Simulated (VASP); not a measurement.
AgI (Iodargyrite), 4 atoms in the cell. The structure is hexagonal, space group P6_3mc (No. 186). Conventional cell: a = 4.620 Å, b = 4.620 Å, c = 7.570 Å, α = 90.00°, β = 90.00°, γ = 120.00°. I (site symmetry 3m) has 4 Ag at 2.80 to 2.84 Å within 3.7 Å. Within 3.7 Å of Ag (site symmetry 3m) lie 4 I at 2.80 to 2.84 Å.  This cell differs from its parent crystal: volume scaled by 1.02.

```yaml
Program: VASP 6.6.1
Task: single point
Functional: LDA
Potentials_or_basis: VASP PAW LDA potentials, release 64 (I, Ag)
Cutoff: 500 eV
k_mesh: 7 × 7 × 4
Occupations: fermi-dirac, width 0.05 eV
Spin: no spin polarisation
Dipole_correction: no
Further_INCAR_settings: ALGO = Normal; EDIFF = 1e-06; NBANDS = 26
```

Potentials or basis: VASP PAW LDA potentials, release 64 (I, Ag).

Command:

```console
$ cat potpaw_LDA.64/I/POTCAR potpaw_LDA.64/Ag/POTCAR > POTCAR
$ mpirun -np 1 vasp_std > vasp.out
```

Hardware: 1 thread of AMD EPYC 9R45 96-Core Processor (Zen 5), with other jobs on the host.

Estimate the wall time of this run.

It took 31 s on 1 thread of AMD EPYC 9R45 96-Core Processor (Zen 5), on a shared host, peak memory 0.21 GiB. Counts: scf iterations 13, k points 24.
